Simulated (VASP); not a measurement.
# Fe (Fm-3m) in VASP: a series of runs

The runs below take Fe through single point, with r2SCAN.

Program: VASP 6.6.1. These are calculated values, not measurements. Logs are shortened: lines on timing, memory, paths and dates and some standing lists are left out, and cuts for length are marked.

## 1. The cell of the first run

It takes space group Fm-3m (No. 225, cubic). The conventional cell has a = 3.366 Å, b = 3.366 Å, c = 3.366 Å, α = 90.00°, β = 90.00°, γ = 90.00°. Within 3.1 Å of Fe (site symmetry m-3m) lie 12 Fe at 2.38 Å.

## 2. Single point, r2SCAN (volume scaled by 0.96)

Contents of POSCAR:

```
Fe
1.0
    0.0000000000      1.6832090964      1.6832090964
    1.6832090964      0.0000000000      1.6832090964
    1.6832090964      1.6832090964      0.0000000000
Fe
1
Direct
    0.0000000000      0.0000000000      0.0000000000
```

Contents of INCAR.step1:

```
SYSTEM = Fe
PREC     = Accurate       ! precision mode
ENCUT    = 520            ! plane-wave cutoff, eV
ISMEAR   = -1             ! smearing method
SIGMA    = 0.1            ! smearing width, eV
LREAL    = .FALSE.        ! projectors in reciprocal space
LASPH    = .TRUE.         ! aspherical terms in the spheres
NELM     = 100            ! most SCF steps
NBANDS   = 10             ! bands
GGA      = PE             ! functional
ALGO     = Normal         ! electronic algorithm
EDIFF    = 1E-4           ! SCF threshold, eV
LWAVE    = .TRUE.         ! write WAVECAR
LCHARG   = .FALSE.        ! write CHGCAR
```

Contents of INCAR.step2:

```
SYSTEM = Fe
PREC     = Accurate       ! precision mode
ENCUT    = 520            ! plane-wave cutoff, eV
EDIFF    = 1E-7           ! SCF threshold, eV
ISMEAR   = -1             ! smearing method
SIGMA    = 0.1            ! smearing width, eV
LREAL    = .FALSE.        ! projectors in reciprocal space
LASPH    = .TRUE.         ! aspherical terms in the spheres
NELM     = 100            ! most SCF steps
ALGO     = Normal         ! electronic algorithm
ISIF     = 2              ! what is computed and relaxed
LWAVE    = .FALSE.        ! write WAVECAR
LCHARG   = .FALSE.        ! write CHGCAR
METAGGA  = R2SCAN         ! meta-GGA
LMIXTAU  = .TRUE.       
NBANDS   = 10             ! bands
ISTART   = 1
```

Contents of KPOINTS:

```
regular mesh
0
G
  18 18 18
  0 0 0
```

Potentials or basis: VASP PAW PBE potentials, release 64 (Fe).

Run with:

```
$ cat potpaw_PBE.64/Fe/POTCAR > POTCAR
$ cp INCAR.step1 INCAR
$ mpirun -np 1 vasp_std > vasp.out
$ cp INCAR.step2 INCAR
$ mpirun -np 1 vasp_std > vasp.out
```

OUTCAR:

```text
SYSTEM = Fe
   PREC = Accurate
   ENCUT = 520
   EDIFF = 1E-7
   ISMEAR = -1
   LREAL = .FALSE.
   LASPH = .TRUE.
   NELM = 100
   ISIF = 2
   METAGGA = R2SCAN
   ISTART = 1

 ion  position               nearest neighbor table
   1  0.000  0.000  0.000-

  LATTYP: Found a face centered cubic cell.
 ALAT       =     3.3664181928

  Lattice vectors:

 A1 = (   0.0000000000,   1.6832090964,   1.6832090964)
 A2 = (   1.6832090964,   0.0000000000,   1.6832090964)
 A3 = (   1.6832090964,   1.6832090964,   0.0000000000)

Analysis of symmetry for initial positions (statically):
=====================================================================
 Subroutine PRICEL returns:
 Original cell was already a primitive cell.

 Routine SETGRP: Setting up the symmetry group for a
 face centered cubic supercell.

 Subroutine GETGRP returns: Found 48 space group operations
 (whereof 48 operations were pure point group operations)
 out of a pool of 48 trial point group operations.

The static configuration has the point symmetry O_h .

Analysis of symmetry for dynamics (positions and initial velocities):
=====================================================================
 Subroutine PRICEL returns:
 Original cell was already a primitive cell.

 Routine SETGRP: Setting up the symmetry group for a
 face centered cubic supercell.

 Subroutine GETGRP returns: Found 48 space group operations
 (whereof 48 operations were pure point group operations)
 out of a pool of 48 trial point group operations.

The dynamic configuration has the point symmetry O_h .

 Subroutine INISYM returns: Found 48 space group operations
 (whereof 48 operations are pure point group operations),
 and found     1 'primitive' translations

----------------------------------------------------------------------------------------

                                     Primitive cell

  volume of cell :       9.5377

  direct lattice vectors                    reciprocal lattice vectors
     0.000000000  1.683209096  1.683209096    -0.297051627  0.297051627  0.297051627
     1.683209096  0.000000000  1.683209096     0.297051627 -0.297051627  0.297051627
     1.683209096  1.683209096  0.000000000     0.297051627  0.297051627 -0.297051627

  length of vectors
     2.380417132  2.380417132  2.380417132     0.514508510  0.514508510  0.514508510

  position of ions in fractional coordinates (direct lattice)
[... 75 lines left out ...]
   ENCUT  =  520.0 eV  38.22 Ry    6.18 a.u.   4.43  4.43  4.43*2*pi/ulx,y,z
   NELM   =    100;   NELMIN=  2; NELMDL=  0     # of ELM steps
   EDIFF  = 0.1E-06   stopping-criterion for ELM
   LREAL  =      F    real-space projection
   EDIFFG = 0.1E-05   stopping-criterion for IOM
   NSW    =      0    number of steps for IOM
   IBRION =     -1    ionic relax: 0-MD 1-quasi-New 2-CG
   NFREE  =      0    steps in history (QN), initial steepest desc. (CG)
   ISIF   =      2    stress and relaxation
   ISYM   =      2    0-nonsym 1-usesym 2-fastsym
   POTIM  = 0.5000    time-step for ionic-motion
   TEBEG  =    0.0;   TEEND  =   0.0 temperature during run
   PSTRESS=    0.0 pullay stress
   NELECT =       8.0000    total number of electrons
   NUPDOWN=      -1.0000    fix difference up-down
   EMIN   =  10.00;   EMAX   =-10.00  energy-range for DOS
   EFERMI =   0.00;   METHOD = LEGACY
   ISMEAR =    -1;   SIGMA  =   0.10  broadening in eV -4-tet -1-fermi 0-gaus
   EFERMI_NEDOS =   21; number of points for ismear=-14 and -15
   IALGO  =     38    algorithm
   IMIX   =      4    mixing-type and parameters
     AMIX     =   0.40;   BMIX     =  1.00
     AMIX_MAG =   1.60;   BMIX_MAG =  1.00
  volume/ion in A,a.u.               =       9.54        64.36
  Fermi-wavevector in a.u.,A,eV,Ry     =   1.543915  2.917577 32.431853  2.383674
  Thomas-Fermi vector in A             =   2.649510
   LORBIT       =      0    0 simple, 1 ext, 2 COOP (PROOUT), +10 PAW based schemes
   METAGGA = R2SCAN    functional components
   LHFCALC =     F    Hartree Fock is set to
   AEXX    =    0.0000 exact exchange contribution
   IVDW    =     0    specifies the selected vdW correction
   LEPSILON=     F    determine dielectric tensor
   LRPA    =     F    only Hartree local field effects (RPA)
 non-spin polarized calculation
  energy-cutoff  :      520.00
  volume of cell :        9.54
 maximum number of plane-waves:       271
 NGX is ok and might be reduce to    18
   NGX =  9   NGY =  9   NGZ =  9

 number of electron       7.9999993 magnetization

 Free energy of the ion-electron system (eV)
  ---------------------------------------------------
  ext. energy  EPLUGINS =         0.00000000
  ---------------------------------------------------
  free energy    TOTEN  =       -13.61503570 eV

  energy without entropy =      -13.56529288  energy(sigma->0) =      -13.59016429

 E-fermi :   7.4610     XC(G=0): -15.4974

 val. band max:        7.4590308123   @ k =   0.1667   0.0556   0.0000
 cond. band min:       7.4656047017   @ k =   0.3333   0.2778   0.0000
 fundamental gap:      0.0065738894
 Fermi energy:         7.4609795984

 k-point     1 :       0.0000    0.0000    0.0000
  band No.  band energies     occupation
      1      -2.2722      2.00000
      2       5.6244      2.00000
      3       5.6244      2.00000
      4       5.6244      2.00000
      5       7.3782      1.39177
      6       7.3782      1.39177
      7      32.4444      0.00000
      8      38.9423      0.00000
      9      38.9423      0.00000
     10      38.9424      0.00000
[... 287 lines left out ...]
 k-point    24 :      -0.2222    0.0556    0.0000
  band No.  band energies     occupation
      1       0.2440      2.00000
      2       4.9292      2.00000
      3       5.9192      2.00000
      4       6.0097      2.00000
      5       7.2380      1.80573
      6       7.7770      0.08140
      7      25.9453      0.00000
      8      32.2309      0.00000
      9      36.6116      0.00000
     10      39.4010      0.00000

 [... further k-points ...]
[... 5 lines left out ...]
  --------------------------------------------------------------------------------------
  -------------------------------------------------------------------------------------
  Total        0.8731848      0.8731848      0.8731848      0.0000000     -0.0000000      0.0000000
  in kB      146.6805630    146.6805630    146.6805630      0.0000000     -0.0000000      0.0000000
  external PRESSURE =     146.6805630 kB  Pullay stress =       0.0000000 kB

 VOLUME and BASIS-vectors are now :
 -----------------------------------------------------------------------------
  energy-cutoff  :      520.00
  volume of cell :        9.54
      direct lattice vectors                 reciprocal lattice vectors
     0.000000000  1.683209096  1.683209096    -0.297051627  0.297051627  0.297051627
     1.683209096  0.000000000  1.683209096     0.297051627 -0.297051627  0.297051627
     1.683209096  1.683209096  0.000000000     0.297051627  0.297051627 -0.297051627

 POSITION                                       TOTAL-FORCE (eV/Angst)
 -----------------------------------------------------------------------------------
      0.00000      0.00000      0.00000         0.000000      0.000000     -0.000000
 -----------------------------------------------------------------------------------
    total drift:                                0.000000      0.000000     -0.000000

  FREE ENERGIE OF THE ION-ELECTRON SYSTEM (eV)
  ---------------------------------------------------
  free  energy   TOTEN  =       -13.6150356965 eV

  energy  without entropy=      -13.5652928843  energy(sigma->0) =      -13.59016429
```

OSZICAR.step1:

```text
N       E                     dE             d eps       ncg     rms          rms(c)
DAV:   1     0.165584655858E+02    0.16558E+02   -0.45031E+03  4174   0.109E+03
DAV:   2    -0.901751900094E+01   -0.25576E+02   -0.23954E+02  3952   0.134E+02
DAV:   3    -0.953835726958E+01   -0.52084E+00   -0.51842E+00  4328   0.242E+01
DAV:   4    -0.954024160446E+01   -0.18843E-02   -0.18841E-02  4186   0.132E+00
DAV:   5    -0.954025413975E+01   -0.12535E-04   -0.12535E-04  4034   0.106E-01    0.131E+01
DAV:   6    -0.814804702366E+01    0.13922E+01   -0.10753E+01  4224   0.526E+01    0.128E+00
DAV:   7    -0.807447388454E+01    0.73573E-01   -0.38029E-01  4296   0.988E+00    0.859E-01
DAV:   8    -0.805813206704E+01    0.16342E-01   -0.76462E-03  5630   0.766E-01    0.352E-01
DAV:   9    -0.805354098001E+01    0.45911E-02   -0.27477E-03  4802   0.353E-01    0.547E-02
DAV:  10    -0.805352310530E+01    0.17875E-04   -0.27791E-05  2082   0.681E-02
   1 F= -.80535231E+01 E0= -.80278621E+01  d E =-.513221E-01
```

Wall time 37 s (1 thread of Intel Xeon Platinum 8488C (Sapphire Rapids), shared host); peak memory 0.14 GiB.

Results:

| Quantity | Value |
| --- | --- |
| Free energy | -13.6150 eV |
| Pressure | 14.7 GPa |
| Band gap on the k mesh | zero (band 4 reaches 8.94 eV, above the bottom of band 5 at 6.66 eV) |

Levels at points of the mesh, in eV from the Fermi level:
```csv
k point,band 1,band 2,band 3,band 4,band 5,band 6,band 7,band 8
"(0.00, 0.00, 0.00)",-9.73,-1.84,-1.84,-1.84,-0.08,-0.08,24.98,31.48
"(0.50, 0.00, 0.00)",-5.48,-1.96,-1.96,0.08,1.15,1.15,9.43,23.47
"(0.50, 0.50, 0.00)",-5.69,-4.82,1.09,1.48,1.48,3.54,12.95,17.93
```

Caveat: the cell differs from its parent crystal (volume scaled by 0.96); the PAW data sets were made with another functional, which shifts forces and pressure a little; the run has no spin polarisation.

## 3. Single point, r2SCAN

This run uses another cell than the first one, of 9.94 Å³/atom, 1.042 times its volume.

Contents of POSCAR:

```
Fe
1.0
    0.0000000000      1.7062696208      1.7062696208
    1.7062696208      0.0000000000      1.7062696208
    1.7062696208      1.7062696208      0.0000000000
Fe
1
Direct
    0.0000000000      0.0000000000      0.0000000000
```

Contents of INCAR.step1:

```
PREC = Accurate
ENCUT = 520
ISMEAR = -1
SIGMA = 0.1
LREAL = F
LASPH = T
NELM = 60
NBANDS = 10
GGA = PE
ALGO = Normal
EDIFF = 1E-4
LWAVE = T
LCHARG = F
```

Contents of INCAR.step2:

```
PREC = Accurate
ENCUT = 520
EDIFF = 1E-7
ISMEAR = -1
SIGMA = 0.1
LREAL = F
LASPH = T
NELM = 60
ALGO = Normal
ISIF = 2
LWAVE = F
LCHARG = F
METAGGA = R2SCAN
LMIXTAU = T
NBANDS = 10
ISTART = 1
```

Contents of KPOINTS:

```
Automatic mesh
0
Gamma
  18 18 18
```

Potentials or basis: VASP PAW PBE potentials, release 64 (Fe).

Run with:

```
$ cat potpaw_PBE.64/Fe/POTCAR > POTCAR
$ cp INCAR.step1 INCAR
$ mpirun -np 1 vasp_std > vasp.out
$ cp INCAR.step2 INCAR
$ mpirun -np 1 vasp_std > vasp.out
```

It took 37 s on 1 thread of Intel Xeon Platinum 8488C (Sapphire Rapids), shared host; peak memory 0.13 GiB.

Results (log left out):

```yaml
Free_energy: -13.6333 eV
Pressure: 0.6 GPa
Band_gap_on_the_k_mesh: zero (band 4 reaches 8.37 eV, above the bottom of band 5 at 6.22 eV)
```

Levels at points of the mesh, in eV from the Fermi level:
```
           k point  band 2  band 3  band 4  band 5  band 6  band 7
(0.00, 0.00, 0.00)   -1.73   -1.73   -1.73   -0.08   -0.08   24.63
(0.50, 0.00, 0.00)   -1.85   -1.85    0.08    1.08    1.08    8.99
(0.50, 0.50, 0.00)   -4.55    1.02    1.39    1.39    3.40   12.47
```

Caveat: the PAW data sets were made with another functional, which shifts forces and pressure a little; the run has no spin polarisation.

## 4. Single point, r2SCAN (volume scaled by 1.04)

Contents of POSCAR:

```
Fe
1.0
    0.0000000000      1.7287231118      1.7287231118
    1.7287231118      0.0000000000      1.7287231118
    1.7287231118      1.7287231118      0.0000000000
Fe
1
Direct
    0.0000000000      0.0000000000      0.0000000000
```

Contents of INCAR.step1:

```
SYSTEM = Fe
  ALGO = Normal
  EDIFF = 1E-4
  ENCUT = 520
  GGA = PE
  ISMEAR = -1
  LASPH = .True.
  LCHARG = .False.
  LREAL = .False.
  LWAVE = .True.
  NBANDS = 10
  NELM = 60
  PREC = Accurate
  SIGMA = 0.1
```

Contents of INCAR.step2:

```
SYSTEM = Fe
  ALGO = Normal
  EDIFF = 1E-7
  ENCUT = 520
  ISIF = 2
  ISMEAR = -1
  ISTART = 1
  LASPH = .True.
  LCHARG = .True.
  LELF = .True.
  LMIXTAU = .True.
  LREAL = .False.
  LVHAR = .True.
  LWAVE = .False.
  METAGGA = R2SCAN
  NBANDS = 10
  NELM = 60
  PREC = Accurate
  SIGMA = 0.1
```

Contents of KPOINTS:

```
k-points
0
Gamma
  18 18 18
  0 0 0
```

Run with:

```
$ cat potpaw_PBE.64/Fe/POTCAR > POTCAR
$ cp INCAR.step1 INCAR
$ mpirun -np 1 vasp_std > vasp.out
$ cp INCAR.step2 INCAR
$ mpirun -np 1 vasp_std > vasp.out
```

It took 44 s on 1 thread of Intel Xeon Platinum 8488C (Sapphire Rapids), shared host; peak memory 0.13 GiB.

The run converged. Its results:

| Property | Result |
| --- | --- |
| Free energy | -13.6203 eV |
| Pressure | -10.7 GPa |
| Band gap on the k mesh | zero (band 4 reaches 7.84 eV, above the bottom of band 5 at 5.82 eV) |

Levels at points of the mesh, in eV from the Fermi level:
```csv
k point,band 1,band 2,band 3,band 4,band 5,band 6,band 7,band 8
"(0.00, 0.00, 0.00)",-9.26,-1.63,-1.63,-1.63,-0.08,-0.08,24.29,30.18
"(0.50, 0.00, 0.00)",-4.99,-1.74,-1.74,0.07,1.02,1.02,8.58,22.82
"(0.50, 0.50, 0.00)",-5.09,-4.30,0.96,1.31,1.31,3.29,12.02,16.98
```

Caveat: the cell differs from its parent crystal (volume scaled by 1.04); the PAW data sets were made with another functional, which shifts forces and pressure a little; the run has no spin polarisation.

## 5. Summary

| cell | gap on the mesh (eV) | pressure (GPa) |
| --- | --- | --- |
| a = 2.380 Å, angles 60.0°, 1 atom | none | 14.7 |
| a = 2.413 Å, angles 60.0°, 1 atom | none | 0.6 |
| a = 2.445 Å, angles 60.0°, 1 atom | none | -10.7 |

Alike in all rows: task single point; level r2SCAN; potentials or basis VASP PAW PBE potentials, release 64 (Fe); no spin polarisation; k mesh 18 × 18 × 18; cutoff (eV) 520; smearing fermi-dirac 0.1 eV.

Caveats: the PAW data sets were made with another functional, which shifts forces and pressure a little; the run has no spin polarisation.

Total energies depend on the potentials used, so only differences within one code and one set of settings carry meaning.
